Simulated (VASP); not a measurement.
# InAs in VASP: a series of runs, part 3 of 3

VASP 6.6.1. The steps go on from the part before.

## (5) Single point, r2SCAN (strain +3.0%)

POSCAR

```
InAs
1.0
    0.0000000000      3.1462281850      3.1462281850
    3.1462281850      0.0000000000      3.1462281850
    3.1462281850      3.1462281850      0.0000000000
In As
1 1
Direct
    0.0000000000      0.0000000000      0.0000000000
    0.2500000000      0.2500000000      0.2500000000
```

INCAR.step1

```
SYSTEM = InAs
PREC = Accurate
ENCUT = 520
ISMEAR = -1
SIGMA = 0.02
LREAL = .FALSE.
LASPH = .TRUE.
NELM = 80
NBANDS = 16
GGA = PE
ALGO = Normal
EDIFF = 1E-4
LWAVE = .TRUE.
LCHARG = .FALSE.
```

INCAR.step2

```
SYSTEM = InAs
PREC = Accurate
ENCUT = 520
EDIFF = 1E-6
ISMEAR = -1
SIGMA = 0.02
LREAL = .FALSE.
LASPH = .TRUE.
NELM = 80
ALGO = Normal
ISIF = 2
LWAVE = .FALSE.
LCHARG = .TRUE.
METAGGA = R2SCAN
LMIXTAU = .TRUE.
LELF = .TRUE.
LVHAR = .TRUE.
NBANDS = 16
ISTART = 1
```

KPOINTS

```
Automatic mesh
0
G
  8 8 8
  0 0 0
```

Potentials or basis: VASP PAW PBE potentials, release 64 (In_d, As).

Launch:

```sh
cat potpaw_PBE.64/In_d/POTCAR potpaw_PBE.64/As/POTCAR > POTCAR
cp INCAR.step1 INCAR
mpirun -np 1 vasp_std > vasp.out
cp INCAR.step2 INCAR
mpirun -np 1 vasp_std > vasp.out
```

OUTCAR:

```text
SYSTEM = InAs
   PREC = Accurate
   ENCUT = 520
   EDIFF = 1E-6
   ISMEAR = -1
   LREAL = .FALSE.
   LASPH = .TRUE.
   NELM = 80
   ISIF = 2
   METAGGA = R2SCAN
   ISTART = 1

 ion  position               nearest neighbor table
   1  0.000  0.000  0.000-   2 2.72   2 2.72   2 2.72   2 2.72
   2  0.250  0.250  0.250-   1 2.72   1 2.72   1 2.72   1 2.72

  LATTYP: Found a face centered cubic cell.
 ALAT       =     6.2924563700

  Lattice vectors:

 A1 = (   0.0000000000,   3.1462281850,   3.1462281850)
 A2 = (   3.1462281850,   0.0000000000,   3.1462281850)
 A3 = (   3.1462281850,   3.1462281850,   0.0000000000)

Analysis of symmetry for initial positions (statically):
=====================================================================
 Subroutine PRICEL returns:
 Original cell was already a primitive cell.

 Routine SETGRP: Setting up the symmetry group for a
 face centered cubic supercell.

 Subroutine GETGRP returns: Found 24 space group operations
 (whereof 24 operations were pure point group operations)
 out of a pool of 48 trial point group operations.

The static configuration has the point symmetry T_d .

Analysis of symmetry for dynamics (positions and initial velocities):
=====================================================================
 Subroutine PRICEL returns:
 Original cell was already a primitive cell.

 Routine SETGRP: Setting up the symmetry group for a
 face centered cubic supercell.

 Subroutine GETGRP returns: Found 24 space group operations
 (whereof 24 operations were pure point group operations)
 out of a pool of 48 trial point group operations.

The dynamic configuration has the point symmetry T_d .

 Subroutine INISYM returns: Found 24 space group operations
[... 103 lines left out ...]
   ISIF   =      2    stress and relaxation
   ISYM   =      2    0-nonsym 1-usesym 2-fastsym
   POTIM  = 0.5000    time-step for ionic-motion
   TEBEG  =    0.0;   TEEND  =   0.0 temperature during run
   PSTRESS=    0.0 pullay stress
   NELECT =      18.0000    total number of electrons
   NUPDOWN=      -1.0000    fix difference up-down
   EMIN   =  10.00;   EMAX   =-10.00  energy-range for DOS
   EFERMI =   0.00;   METHOD = LEGACY
   ISMEAR =    -1;   SIGMA  =   0.02  broadening in eV -4-tet -1-fermi 0-gaus
   EFERMI_NEDOS =   21; number of points for ismear=-14 and -15
   IALGO  =     38    algorithm
   IMIX   =      4    mixing-type and parameters
     AMIX     =   0.40;   BMIX     =  1.00
     AMIX_MAG =   1.60;   BMIX_MAG =  1.00
  volume/ion in A,a.u.               =      31.14       210.17
  Fermi-wavevector in a.u.,A,eV,Ry     =   1.082344  2.045334 15.938807  1.171469
  Thomas-Fermi vector in A             =   2.218383
   LORBIT       =      0    0 simple, 1 ext, 2 COOP (PROOUT), +10 PAW based schemes
   METAGGA = R2SCAN    functional components
   LHFCALC =     F    Hartree Fock is set to
   AEXX    =    0.0000 exact exchange contribution
   IVDW    =     0    specifies the selected vdW correction
   LEPSILON=     F    determine dielectric tensor
   LRPA    =     F    only Hartree local field effects (RPA)
 non-spin polarized calculation
  energy-cutoff  :      520.00
  volume of cell :       62.29
 maximum number of plane-waves:      1700
 NGX is ok and might be reduce to    36
   NGX = 17   NGY = 17   NGZ = 17

 number of electron      18.0000001 magnetization

 Free energy of the ion-electron system (eV)
  ---------------------------------------------------
  ext. energy  EPLUGINS =         0.00000000
  ---------------------------------------------------
  free energy    TOTEN  =       -37.98621840 eV

  energy without entropy =      -37.98606716  energy(sigma->0) =      -37.98614278

 E-fermi :   3.1550     XC(G=0):  -9.1183

 val. band max:        3.1410484134   @ k =   0.0000   0.0000   0.0000
 cond. band min:       4.1529788734   @ k =   0.1250   0.0000   0.0000
 fundamental gap:      1.0119304599
 Fermi energy:         3.1549956981

 k-point     1 :       0.0000    0.0000    0.0000
  band No.  band energies     occupation
      1     -11.5256      2.00000
      2     -11.5256      2.00000
      3     -11.5256      2.00000
      4     -11.4248      2.00000
      5     -11.4248      2.00000
      6      -8.4348      2.00000
[... 433 lines left out ...]
      3     -11.4871      2.00000
      4     -11.4279      2.00000
      5     -11.4194      2.00000
      6      -7.0247      2.00000
[... 8 lines left out ...]
     15      13.7743      0.00000
     16      14.3517      0.00000

 [... further k-points ...]
[... 5 lines left out ...]
  --------------------------------------------------------------------------------------
  -------------------------------------------------------------------------------------
  Total       -1.6074685     -1.6074685     -1.6074685      0.0000000      0.0000000     -0.0000000
  in kB      -41.3478005    -41.3478005    -41.3478005      0.0000000      0.0000000     -0.0000000
  external PRESSURE =     -41.3478005 kB  Pullay stress =       0.0000000 kB

 VOLUME and BASIS-vectors are now :
 -----------------------------------------------------------------------------
  energy-cutoff  :      520.00
  volume of cell :       62.29
      direct lattice vectors                 reciprocal lattice vectors
     0.000000000  3.146228185  3.146228185    -0.158920450  0.158920450  0.158920450
     3.146228185  0.000000000  3.146228185     0.158920450 -0.158920450  0.158920450
     3.146228185  3.146228185  0.000000000     0.158920450  0.158920450 -0.158920450

 POSITION                                       TOTAL-FORCE (eV/Angst)
 -----------------------------------------------------------------------------------
      0.00000      0.00000      0.00000         0.000000     -0.000000     -0.000000
      1.57311      1.57311      1.57311        -0.000000      0.000000      0.000000
 -----------------------------------------------------------------------------------
    total drift:                               -0.000003     -0.000003     -0.000003

  FREE ENERGIE OF THE ION-ELECTRON SYSTEM (eV)
  ---------------------------------------------------
  free  energy   TOTEN  =       -37.9862184033 eV

  energy  without entropy=      -37.9860671558  energy(sigma->0) =      -37.98614278
```

OUTCAR.step1:

```text
SYSTEM = InAs
   PREC = Accurate
   ENCUT = 520
   ISMEAR = -1
   LREAL = .FALSE.
   LASPH = .TRUE.
[... 677 lines left out ...]
      0.00000      0.00000      0.00000        -0.000000     -0.000000     -0.000000
      1.57311      1.57311      1.57311         0.000000      0.000000      0.000000
 -----------------------------------------------------------------------------------
    total drift:                               -0.000000     -0.000000     -0.000000

  FREE ENERGIE OF THE ION-ELECTRON SYSTEM (eV)
  ---------------------------------------------------
  free  energy   TOTEN  =        -7.6956394568 eV

  energy  without entropy=       -7.6954879031  energy(sigma->0) =       -7.69556368
```

Run time: 4.7 min. Hardware: 1 thread of AMD EPYC 7R43 (Zen 3), shared host; peak memory 0.18 GiB.

What came out:

```
Free energy            : -37.9862 eV
Pressure               : -4.1 GPa
Band gap on the k mesh : zero (filled and empty bands touch)
```

Caveat: the cell differs from its parent crystal (strain +3.0%); the PAW data sets were made with another functional, which shifts forces and pressure a little; spin-orbit coupling is left out, which moves the levels of the heavy elements.

## (6) Single point, PBE (shear xy strain -1.0%)

INCAR

```
SYSTEM = InAs
ALGO = Normal
EDIFF = 1E-6
ENCUT = 520
GGA = PE
ISIF = 2
ISMEAR = -1
LASPH = .True.
LCHARG = .False.
LREAL = .False.
LWAVE = .False.
NBANDS = 16
NELM = 80
PREC = Accurate
SIGMA = 0.02
```

KPOINTS

```
k-points
0
Gamma
  8 8 8
  0 0 0
```

POSCAR

```
InAs
1.0
   -0.0152729524      3.0545904709      3.0545904709
    3.0545904709     -0.0152729524      3.0545904709
    3.0393175185      3.0393175185      0.0000000000
In As
1 1
Direct
   -0.0008308215     -0.0008308215      0.0008308215
    0.2508308215      0.2508308215      0.2491691785
```

Potentials or basis: VASP PAW PBE potentials, release 64 (In_d, As).

Launch:

```sh
cat potpaw_PBE.64/In_d/POTCAR potpaw_PBE.64/As/POTCAR > POTCAR
mpirun -np 1 vasp_std > vasp.out
```

Run time: 86 s. Hardware: 1 thread of AMD EPYC 7R43 (Zen 3), shared host; peak memory 0.2 GiB.

Results (log left out):

```yaml
Free_energy: -7.7013 eV
Pressure: 2.1 GPa
Largest_force: 0.006 eV/Å
Band_gap_on_the_k_mesh: 0.03 eV, direct
```

Forces on the atoms (eV/Å):
```
In   0.000  0.000 -0.006
As   0.000  0.000  0.006
```

Stress tensor (GPa, compression positive):
```
2.07 0.35 0.00
0.35 2.07 0.00
0.00 0.00 2.07
```

Levels at points of the mesh, in eV from the valence-band top:
```csv
k point,band 6,band 7,band 8,band 9,band 10,band 11,band 12,band 13
"(0.00, 0.00, 0.00)",-11.67,-0.36,-0.03,0.00,0.03,3.85,3.89,3.94
"(0.50, 0.00, 0.00)",-10.31,-5.62,-0.94,-0.91,0.93,4.67,4.69,6.82
"(0.50, 0.50, 0.00)",-9.78,-5.71,-2.27,-2.17,1.58,2.07,8.99,9.04
"(0.00, 0.00, 0.50)",-10.28,-5.60,-0.98,-0.95,0.85,4.63,4.64,6.80
"(0.50, 0.00, 0.50)",-9.78,-5.71,-2.22,-2.22,1.60,2.05,8.92,9.06
```

Caveat: the cell differs from its parent crystal (shear xy strain -1.0%); spin-orbit coupling is left out, which moves the levels of the heavy elements.

## (7) Summary

| level | cell | gap on the mesh (eV) | pressure (GPa) |
| --- | --- | --- | --- |
| PBE | a = 4.320 Å, angles 60.0°, 2 atoms | none | 2.1 |
| PBE | a = 4.449 Å, angles 60.0°, 2 atoms | none | -2.2 |
| r2SCAN | a = 4.320 Å, angles 60.0°, 2 atoms | 0.08 | 0.0 |
| r2SCAN | a = 4.449 Å, angles 60.0°, 2 atoms | none | -4.1 |
| PBE | a = 4.320, b = 4.320, c = 4.298 Å, angles 60.2, 60.2, 60.3°, 2 atoms | 0.03 | 2.1 |

Alike in all rows: task single point; potentials or basis VASP PAW PBE potentials, release 64 (In_d, As); no spin polarisation; k mesh 8 × 8 × 8; cutoff (eV) 520; smearing fermi-dirac 0.02 eV.

Caveats: spin-orbit coupling is left out, which moves the levels of the heavy elements; the PAW data sets were made with another functional, which shifts forces and pressure a little (some runs).

Total energies depend on the potentials used, so only differences within one code and one set of settings carry meaning.
